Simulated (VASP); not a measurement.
# Pt16CO in VASP: further runs, part 3 of 3

VASP 6.6.1. The steps go on from the part before.

## (4) Single point, PBEsol

Contents of INCAR:

```
PREC = Accurate ; ENCUT = 520
EDIFF = 1E-6 ; ISMEAR = -1
SIGMA = 0.1 ; LREAL = Auto
LASPH = True ; NELM = 80
ALGO = Normal ; ISIF = 2
LWAVE = False ; LCHARG = True
GGA = PS ; LELF = True
LVHAR = True ; NBANDS = 100
```

Contents of KPOINTS:

```
regular mesh
0
Gamma
  2 2 1
```

Contents of POSCAR:

```
Pt16CO
1.0
    5.5437170000      0.0000000000      0.0000000000
    2.7718590000      4.8010000000      0.0000000000
    0.0000000000      0.0000000000     20.7896390000
Pt C O
16 1 1
Direct
    0.0000000000      0.0000000000      0.0481008833
    0.5000074860      0.0000000000      0.0481008833
   -0.0000053213      0.5000000000      0.0481008833
    0.5000021646      0.5000000000      0.0481008833
    0.1601562565      0.1596542387      0.1643943890
    0.6585464893      0.1710060404      0.1762416365
    0.1628025169      0.6692147469      0.1675546170
    0.6618528709      0.6684232452      0.1601759415
   -0.1362659046      0.3283066028      0.2790284141
    0.3462146794      0.3370964382      0.3007652033
   -0.1381180377      0.8356800667      0.2817894048
    0.3545058914      0.8383253489      0.2772727319
    0.0155167812      0.0068110810      0.4067603098
    0.5165517494      0.0124765674      0.4048555148
    0.0225569193      0.5047698396      0.4055818381
    0.5192436367      0.5056029994      0.4023446487
    1.4071066946     -0.3718808582      0.7656939113
    1.5489171514     -0.6115600916      0.7851074278
```

Potentials or basis: VASP PAW PBE potentials, release 64 (Pt, C, O).

Started as:

```bash
> cat potpaw_PBE.64/Pt/POTCAR potpaw_PBE.64/C/POTCAR potpaw_PBE.64/O/POTCAR > POTCAR
> mpirun -np 1 vasp_std > vasp.out
```

OUTCAR:

```text
PREC = Accurate
   ENCUT = 520
   EDIFF = 1E-6
   ISMEAR = -1
   LREAL = Auto
   LASPH = True
   NELM = 80
   ISIF = 2
   GGA = PS

 ion  position               nearest neighbor table
   1  0.000  0.000  0.048-   2 2.77   3 2.77   4 2.77   4 2.77   3 2.77   2 2.77   5 2.86   7 2.95
                             6 3.13
   2  0.500  0.000  0.048-   1 2.77   3 2.77   4 2.77   4 2.77   3 2.77   1 2.77   8 2.82   5 2.92
                             6 3.10
   3  1.000  0.500  0.048-   4 2.77   2 2.77   1 2.77   1 2.77   2 2.77   4 2.77   8 2.84   5 2.92
                             7 2.95
   4  0.500  0.500  0.048-   3 2.77   2 2.77   1 2.77   1 2.77   2 2.77   3 2.77   8 2.82   7 2.96
                             6 3.10
   5  0.160  0.160  0.164-   7 2.71   8 2.75   6 2.76   9 2.78   8 2.79   6 2.81  12 2.81   7 2.83
                             1 2.86   2 2.92   3 2.92  10 3.33
   6  0.659  0.171  0.176-  11 2.73   9 2.76   5 2.76   7 2.76   8 2.79   7 2.79   8 2.80   5 2.81
                            10 2.99   4 3.10   2 3.10   1 3.13
   7  0.163  0.669  0.168-   5 2.71   6 2.76   8 2.77  11 2.78   8 2.78   6 2.79   5 2.83  12 2.86
                             1 2.95   3 2.95   4 2.96  10 3.20
   8  0.662  0.668  0.160-   5 2.75   7 2.77   7 2.78   6 2.79   5 2.79   6 2.80   4 2.82   2 2.82
                             3 2.84  12 2.85   9 2.97  11 3.08
   9  0.864  0.328  0.279-  12 2.72  11 2.74  10 2.74   6 2.76   5 2.78  11 2.81  12 2.83  10 2.88
                             8 2.97  16 3.05  13 3.07  15 3.08
  10  0.346  0.337  0.301-  14 2.67  16 2.67  15 2.68   9 2.74  11 2.75  12 2.79  12 2.84  11 2.85
                             9 2.88   6 2.99   7 3.20   5 3.33
  11  0.862  0.836  0.282-   6 2.73   9 2.74  12 2.74  10 2.75   7 2.78  12 2.81   9 2.81  10 2.85
                            15 3.02  13 3.03  14 3.05   8 3.08
  12  0.355  0.838  0.277-   9 2.72  11 2.74  10 2.79  11 2.81   5 2.81   9 2.83  10 2.84   8 2.85
                             7 2.86  16 3.05  14 3.11  13 3.15
  13  0.016  0.007  0.407-  14 2.75  16 2.76  15 2.76  15 2.78  16 2.79  14 2.79  11 3.03   9 3.07
                            12 3.15
  14  0.517  0.012  0.405-  10 2.67  15 2.73  16 2.74  13 2.75  13 2.79  16 2.80  15 2.81  11 3.05
                            12 3.11
  15  0.023  0.505  0.406-  10 2.68  14 2.73  16 2.76  13 2.76  13 2.78  16 2.79  14 2.81  11 3.02
                             9 3.08
  16  0.519  0.506  0.402-  10 2.67  14 2.74  15 2.76  13 2.76  13 2.79  15 2.79  14 2.80   9 3.05
                            12 3.05
  17  0.407  0.628  0.766-  18 1.23
  18  0.549  0.388  0.785-  17 1.23

  LATTYP: Found a hexagonal cell.
 ALAT       =     5.5437174636
 C/A-ratio  =     3.7501260006

  Lattice vectors:

 A1 = (  -2.7718590000,  -4.8010000000,   0.0000000000)
 A2 = (   5.5437170000,   0.0000000000,   0.0000000000)
 A3 = (   0.0000000000,   0.0000000000,  20.7896390000)

Analysis of symmetry for initial positions (statically):
=====================================================================
 Subroutine PRICEL returns:
 Original cell was already a primitive cell.

 Routine SETGRP: Setting up the symmetry group for a
 hexagonal supercell.

 Subroutine GETGRP returns: Found  1 space group operations
 (whereof  1 operations were pure point group operations)
 out of a pool of 24 trial point group operations.

The static configuration has the point symmetry C_1 .

Analysis of symmetry for dynamics (positions and initial velocities):
=====================================================================
[... 103 lines left out ...]
   k-points           NKPTS =      4   k-points in BZ     NKDIM =      4   number of bands    NBANDS=    100
   number of dos      NEDOS =    301   number of ions     NIONS =     18
   total plane-waves  NPLWV = 282240
   dimension x,y,z NGX =    42 NGY =   42 NGZ =  160
   dimension x,y,z NGXF=    84 NGYF=   84 NGZF=  320
   ions per type =              16   1   1
   NGX,Y,Z   is equivalent  to a cutoff of  12.60, 12.60, 12.79 a.u.
   NGXF,Y,Z  is equivalent  to a cutoff of  25.19, 25.19, 25.59 a.u.
 SYSTEM =  unknown system
   PREC   = accura    normal or accurate (medium, high low for compatibility)
   ISTART =      0    job   : 0-new  1-cont  2-samecut
   ICHARG =      2    charge: 1-file 2-atom 10-const
   ISPIN  =      1    spin polarized calculation?
   LNONCOLLINEAR =      F non collinear calculations
   LSORBIT =      F    spin-orbit coupling
   LASPH  =      T    aspherical Exc in radial PAW
   ENCUT  =  520.0 eV  38.22 Ry    6.18 a.u.  10.31 10.31 38.65*2*pi/ulx,y,z
   NELM   =     80;   NELMIN=  2; NELMDL= -5     # of ELM steps
   EDIFF  = 0.1E-05   stopping-criterion for ELM
   LREAL  =      T    real-space projection
   EDIFFG = 0.1E-04   stopping-criterion for IOM
   NSW    =      0    number of steps for IOM
   IBRION =     -1    ionic relax: 0-MD 1-quasi-New 2-CG
   NFREE  =      0    steps in history (QN), initial steepest desc. (CG)
   ISIF   =      2    stress and relaxation
   ISYM   =      2    0-nonsym 1-usesym 2-fastsym
   POTIM  = 0.5000    time-step for ionic-motion
   TEBEG  =    0.0;   TEEND  =   0.0 temperature during run
   PSTRESS=    0.0 pullay stress
   NELECT =     170.0000    total number of electrons
   NUPDOWN=      -1.0000    fix difference up-down
   EMIN   =  10.00;   EMAX   =-10.00  energy-range for DOS
   EFERMI =   0.00;   METHOD = LEGACY
   ISMEAR =    -1;   SIGMA  =   0.10  broadening in eV -4-tet -1-fermi 0-gaus
   EFERMI_NEDOS =   21; number of points for ismear=-14 and -15
   IALGO  =     38    algorithm
   IMIX   =      4    mixing-type and parameters
     AMIX     =   0.40;   BMIX     =  1.00
     AMIX_MAG =   1.60;   BMIX_MAG =  1.00
  volume/ion in A,a.u.               =      30.74       207.45
  Fermi-wavevector in a.u.,A,eV,Ry     =   1.104667  2.087517 16.603031  1.220288
  Thomas-Fermi vector in A             =   2.241143
   LORBIT       =      0    0 simple, 1 ext, 2 COOP (PROOUT), +10 PAW based schemes
   GGA     = PS    functional components
   LHFCALC =     F    Hartree Fock is set to
   AEXX    =    0.0000 exact exchange contribution
   IVDW    =     0    specifies the selected vdW correction
   LEPSILON=     F    determine dielectric tensor
   LRPA    =     F    only Hartree local field effects (RPA)
 non-spin polarized calculation
  energy-cutoff  :      520.00
  volume of cell :      553.32
 maximum number of plane-waves:     14927
 NGX is ok and might be reduce to    42

 number of electron     170.0000005 magnetization

 Free energy of the ion-electron system (eV)
  ---------------------------------------------------
  ext. energy  EPLUGINS =         0.00000000
  ---------------------------------------------------
  free energy    TOTEN  =      -121.15336532 eV

  energy without entropy =     -120.22993421  energy(sigma->0) =     -120.69164977

 E-fermi :   1.7433     XC(G=0):  -7.7265

 val. band max:        1.7261044777   @ k =   0.5000   0.5000   0.0000
 cond. band min:       1.7648401373   @ k =   0.5000  -0.0000   0.0000
 fundamental gap:      0.0387356596
 Fermi energy:         1.7432580423

 k-point     1 :       0.0000    0.0000    0.0000
  band No.  band energies     occupation
      1     -20.3465      2.00000
      2      -7.3623      2.00000
      3      -6.3811      2.00000
      4      -6.2952      2.00000
      5      -5.4047      2.00000
      6      -5.1305      2.00000
[... 389 lines left out ...]
     96       4.2426      0.00000
     97       4.3432      0.00000
 [bands above 97 left out]

------------------------ aborting loop because EDIFF is reached ----------------------------------------

  FORCE on cell =-STRESS in cart. coord.  units (eV):
  Direction    XX          YY          ZZ          XY          YZ          ZX
  --------------------------------------------------------------------------------------
  -------------------------------------------------------------------------------------
  Total      -44.2588496    -51.9804296    -14.9233500      1.6187155      2.6280658      0.8593800
  in kB     -128.1536553   -150.5118664    -43.2112869      4.6870696      7.6096925      2.4883768
  external PRESSURE =    -107.2922695 kB  Pullay stress =       0.0000000 kB

 VOLUME and BASIS-vectors are now :
 -----------------------------------------------------------------------------
  energy-cutoff  :      520.00
  volume of cell :      553.32
      direct lattice vectors                 reciprocal lattice vectors
     5.543717000  0.000000000  0.000000000     0.180384388 -0.104144989  0.000000000
     2.771859000  4.801000000  0.000000000     0.000000000  0.208289940  0.000000000
     0.000000000  0.000000000 20.789639000     0.000000000  0.000000000  0.048100883

 POSITION                                       TOTAL-FORCE (eV/Angst)
 -----------------------------------------------------------------------------------
      0.00000      0.00000      1.00000        -0.136140      0.013126      0.566571
      2.77190      0.00000      1.00000         0.098279      0.201201      0.492105
      6.92962      2.40050      1.00000         0.121633     -0.040343      0.403577
      4.15780      2.40050      1.00000        -0.183683     -0.184772      0.546037
      1.33040      0.76650      3.41770         0.469322      0.491850      0.033900
      4.12480      0.82100      3.66400        -0.489707      0.102649     -0.822345
[... 10 lines left out ...]
      3.99794      3.01560     15.91850         0.719986     -6.755012      2.367593
      4.11974      1.86490     16.32210        -0.718382      6.758599     -2.367330
 -----------------------------------------------------------------------------------
    total drift:                               -0.008757      0.014251      0.034119

  FREE ENERGIE OF THE ION-ELECTRON SYSTEM (eV)
  ---------------------------------------------------
  free  energy   TOTEN  =      -121.1533653196 eV

  energy  without entropy=     -120.2299342112  energy(sigma->0) =     -120.69164977
```

Run time: 8.3 min. Hardware: 1 thread of Intel Xeon Platinum 8375C at 2.90GHz (Ice Lake), shared host; peak memory 0.67 GiB.

What came out:

```
Free energy            : -121.1534 eV
Largest force          : 7.197 eV/Å
Band gap on the k mesh : zero (bands 85 and 86 overlap by 0.68 eV)
```

Forces on the atoms (eV/Å):
```
Pt  -0.136  0.013  0.567
Pt   0.098  0.201  0.492
Pt   0.122 -0.040  0.404
Pt  -0.184 -0.185  0.546
Pt   0.469  0.492  0.034
Pt  -0.490  0.103 -0.822
Pt  -0.232 -0.423 -0.146
Pt   0.095 -0.105  0.713
Pt  -0.150  0.499  0.603
Pt   0.345 -0.058 -2.174
Pt  -0.347 -0.194  0.498
Pt   0.276 -0.337  0.610
Pt   0.281  0.007 -1.005
Pt  -0.071 -0.912 -0.150
Pt  -0.668  0.443 -0.146
Pt   0.589  0.493 -0.022
C    0.720 -6.755  2.368
O   -0.718  6.759 -2.367
```

Levels at points of the mesh, in eV from the Fermi level:
| k point | band 85 | band 86 | band 87 | band 88 | band 89 | band 90 |
| --- | --- | --- | --- | --- | --- | --- |
| (0.00, 0.00, 0.00) | 0.51 | 0.56 | 0.59 | 0.59 | 0.60 | 0.60 |
| (0.50, 0.00, 0.00) | -0.21 | -0.17 | -0.06 | 0.02 | 0.07 | 0.12 |
| (0.50, 0.50, 0.00) | -0.12 | -0.10 | -0.07 | -0.02 | 0.04 | 0.07 |
| (0.00, 0.50, 0.00) | -0.16 | -0.13 | -0.06 | -0.03 | 0.08 | 0.10 |

Caveat: the k points lie up to 0.65 Å⁻¹ apart, too coarse for converged energies and pressures of a metal; there is no dipole correction, which matters where the two faces differ; the PAW data sets were made with another functional, which shifts forces and pressure a little; spin-orbit coupling is left out, which moves the levels of the heavy elements.

## (5) Overview

| cell | gap on the mesh (eV) | largest force (eV/Å) |
| --- | --- | --- |
| as given, atomic positions A | none | 1.83 |
| as given, atomic positions B | none | 11.36 |
| as given, atomic positions C | none | 7.20 |

Alike in all rows: task single point; level PBEsol; potentials or basis VASP PAW PBE potentials, release 64 (Pt, C, O); no spin polarisation; k mesh 2 × 2 × 1; cutoff (eV) 520; smearing fermi-dirac 0.1 eV.

Caveats: all runs use coarse meshes; there is no dipole correction, which matters where the two faces differ; the PAW data sets were made with another functional, which shifts forces and pressure a little; spin-orbit coupling is left out, which moves the levels of the heavy elements.

Total energies depend on the potentials used, so only differences within one code and one set of settings carry meaning.

The gap in the log of VASP goes by the Fermi energy; the results here count the filled bands.